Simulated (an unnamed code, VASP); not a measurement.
**One calculation of Sn2As3, two programs**

```
Sn As
1.0
     4.35527    0.00000    0.00000
    -2.17764    3.77178    0.00000
     0.00000    0.00000    6.77610
Sn As
2 3
Cartesian
  0.0000 2.5145 1.6601
  2.1776 1.2573 5.1160
  0.0000 0.0000 0.0000
  0.0000 2.5145 4.3706
  2.1776 1.2573 2.4055
```

Alike in both runs: task relaxation of cell and atoms; functional PBE; k mesh 6 × 6 × 4; occupations gaussian, width 0.1 eV; no spin polarisation.

|  | VASP | unnamed code |
| --- | --- | --- |
| version | VASP 6.6.1 | unnamed code |
| potentials or method | VASP PAW PBE potentials, release 64 (Sn_d, As), cutoff 600 eV | scalar-relativistic, plane waves, PAW |
| valence electrons in the cell | 43 | 73 |

The unnamed code gave:

| Quantity | Value |
| --- | --- |
| gap on the k mesh at the Fermi level, each at its own relaxed structure (eV) | none |
| relaxed volume (Å³/atom) | 25.85 |
| relaxed cell length with the largest relative difference (Å) | 9.274 |

Task: What did VASP give for the same quantities?

Result: gap on the k mesh at the Fermi level, each at its own relaxed structure (eV): none; relaxed volume (Å³/atom): 27.51; relaxed cell length with the largest relative difference (Å): 7.865.

A gap of «none» marks a metal or a gap that the smearing closes. One of these differences is far larger than is usual between the two programs; its cause wasn't traced. VASP's potentials hold 43 valence electrons a cell and the unnamed code's 73, so a difference there can come from the potentials and not from the codes.

Noted on VASP's run: the volume moved by over 15 %.

Cost of the runs:

- unnamed code: 6.7 min of wall time on 1 thread (processor not recorded), started by `dft run input.yaml --threads 1 --pin off --max-ram 2560MiB --backend cpu --events-out ev --progress --plain --runs-dir out`.

Each run was timed once on a shared host, so it is rough. The unnamed code's time covers its whole relaxation, of 19 steps. The unnamed code was a development build.
